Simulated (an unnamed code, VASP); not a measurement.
One calculation of Cu5Mo, two programs

File INCAR:

```
ALGO     = Normal         # electronic algorithm
EDIFF    = 1E-7           # SCF threshold, eV
EDIFFG   = -0.01          # ionic threshold
ENCUT    = 600            # plane-wave cutoff, eV
GGA      = PE             # functional
GGA_COMPAT= False        
IBRION   = 2              # ionic algorithm
ISIF     = 3              # what is computed and relaxed
ISMEAR   = 0              # smearing method
LASPH    = True           # aspherical terms in the spheres
LCHARG   = False          # write CHGCAR
LREAL    = False          # projectors in reciprocal space
LWAVE    = False          # write WAVECAR
NELM     = 120            # most SCF steps
NELMIN   = 4            
NSW      = 100            # ionic steps
PREC     = Accurate       # precision mode
SIGMA    = 0.1            # smearing width, eV
```

Contents of KPOINTS:

```
k-points
0
Gamma
  12 12 4
```

Contents of POSCAR:

```
Cu5Mo
1.0
    2.6000932434      0.0000000000      0.0000000000
    0.0000000000      2.6000932434      0.0000000000
    0.0000000000      0.0000000000     11.1678995469
Cu Mo
5 1
Direct
    0.5000000000      0.5000000000      0.3411417443
    0.5000000000      0.5000000000      0.6588582557
    0.0000000000      0.0000000000      0.1808796864
    0.0000000000      0.0000000000      0.8191203136
    0.0000000000      0.0000000000      0.5000000000
    0.5000000000      0.5000000000      0.0000000000
```

Input for the unnamed code:

```yaml
crystal:
  lattice:
    - [2.6000932434, 0.0, 0.0]
    - [0.0, 2.6000932434, 0.0]
    - [0.0, 0.0, 11.1678995469]
  atoms:
    - { symbol: Cu, position: [0.5, 0.5, 0.3411417443] }
    - { symbol: Cu, position: [0.5, 0.5, 0.6588582557] }
    - { symbol: Cu, position: [0.0, 0.0, 0.1808796864] }
    - { symbol: Cu, position: [0.0, 0.0, 0.8191203136] }
    - { symbol: Cu, position: [0.0, 0.0, 0.5] }
    - { symbol: Mo, position: [0.5, 0.5, 0.0] }
basis:
  ecutwfc: 420
kpoints:
  mp_grid: { grid: [12, 12, 4] }
hamiltonian:
  xc: pbe
scf:
  occupations: { method: gaussian, width: 0.1 }
output:
  forces: true
  stress: true
  eigenvalues: true
relax:
  adjacent_minimum: "off"
  f_tol: 0.01
  max_steps: 80
  cell: { stress_tol: 0.05 }
```

Change from the starting cell: species swapped into the Hf5Pb type (P4/mmm, No. 123).

Alike in both runs: task relaxation of cell and atoms; functional PBE; k mesh 12 × 12 × 4; occupations gaussian, width 0.1 eV; no spin polarisation.

|  | VASP | unnamed code |
| --- | --- | --- |
| version | VASP 6.6.1 | unnamed code |
| potentials or method | VASP PAW PBE potentials, release 64 (Cu, Mo_sv) | scalar-relativistic, plane waves, PAW |
| plane-wave cutoff (eV) | 600 | 420 |
| valence electrons in the cell | 69 | 109 |

VASP gave:

```
gap on the k mesh at the Fermi level, each at its own relaxed structure (eV)  : none
relaxed volume (Å³/atom)                                                      : 12.65
relaxed length of the cell vector where the two differ most in proportion (Å) : 11.327
```

Which values does the unnamed code return?

gap on the k mesh at the Fermi level, each at its own relaxed structure (eV): none; relaxed volume (Å³/atom): 12.61; relaxed length of the cell vector where the two differ most in proportion (Å): 11.310.

A gap of «none» marks a metal or a gap that the smearing closes. VASP's potentials hold 69 valence electrons a cell and the unnamed code's 109, so a difference there can come from the potentials and not from the codes.

Run times:

- unnamed code: 114 s of wall time on 1 thread of an Intel Xeon Platinum 8488C (Sapphire Rapids), started by `dft run input.yaml --threads 1 --pin off --max-ram 2560MiB --backend cpu --events-out ev --progress --plain --runs-dir out`.

Each time is that of a single run on a shared host, so it is rough. The unnamed code's time covers its whole relaxation, of 6 steps. The unnamed code was a development build. These times show the scale of the cost.
